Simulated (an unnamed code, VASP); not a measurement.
## GeMo in VASP and in the unnamed code

File INCAR:

```
SYSTEM = GeMo
PREC = Accurate ; ENCUT = 600
EDIFF = 1E-6 ; ISMEAR = 0
SIGMA = 0.1 ; LREAL = .False.
LASPH = .True. ; NELM = 80
ALGO = Normal ; ISIF = 3
LWAVE = .False. ; LCHARG = .False.
GGA = PE ; IBRION = 2
NSW = 100 ; EDIFFG = -0.01
```

The input KPOINTS:

```
Automatic mesh
0
Gamma
  12 12 12
  0 0 0
```

File POSCAR:

```
GeMo
1.0
    0.0000000000      3.1785884524      3.1785884524
    3.1785884524      0.0000000000      3.1785884524
    3.1785884524      3.1785884524      0.0000000000
Ge Mo
2 2
Direct
    0.5000000000      0.5000000000      0.5000000000
    0.7500000000      0.7500000000      0.7500000000
    0.0000000000      0.0000000000      0.0000000000
    0.2500000000      0.2500000000      0.2500000000
```

Input for the unnamed code:

```yaml
crystal:
  lattice:
    - [0.0, 3.1785884524, 3.1785884524]
    - [3.1785884524, 0.0, 3.1785884524]
    - [3.1785884524, 3.1785884524, 0.0]
  atoms:
    - { symbol: Ge, position: [0.5, 0.5, 0.5] }
    - { symbol: Ge, position: [0.75, 0.75, 0.75] }
    - { symbol: Mo, position: [0.0, 0.0, 0.0] }
    - { symbol: Mo, position: [0.25, 0.25, 0.25] }
basis:
  ecutwfc: 420
kpoints:
  mp_grid: { grid: [12, 12, 12] }
hamiltonian:
  xc: pbe
scf:
  occupations: { method: gaussian, width: 0.1 }
output:
  forces: true
  stress: true
  eigenvalues: true
relax:
  adjacent_minimum: "off"
  f_tol: 0.01
  max_steps: 80
  cell: { stress_tol: 0.05 }
```

Alike in both runs: task relaxation of cell and atoms; functional PBE; k mesh 12 × 12 × 12; occupations gaussian, width 0.1 eV; no spin polarisation.

```csv
,VASP,unnamed code
version,VASP 6.6.1,unnamed code
potentials or method,"VASP PAW PBE potentials, release 64 (Ge_d, Mo_sv)","scalar-relativistic, plane waves, PAW"
plane-wave cutoff (eV),600,420
valence electrons in the cell,56,56
```

```tsv
	VASP	unnamed code	unnamed code less VASP
gap on the k mesh at the Fermi level, each at its own relaxed structure (eV)	none	none	-
relaxed volume (Å³/atom)	16.08	16.06	-0.027
relaxed length of the cell vector where the two differ most in proportion (Å)	4.498	4.495	-0.0025
```

A gap of «none» marks a metal or a gap that the smearing closes.

Cost of the runs:

- unnamed code: 19 s of wall time on 1 thread of an Arm Neoverse V1, started by `dft run input.yaml --threads 1 --pin off --max-ram 2560MiB --backend cpu --events-out ev --progress --plain --runs-dir out`.

Each run was timed once on a host shared with other jobs, which can slow it. The unnamed code's time covers its whole relaxation, of 2 steps. The unnamed code was a development build.
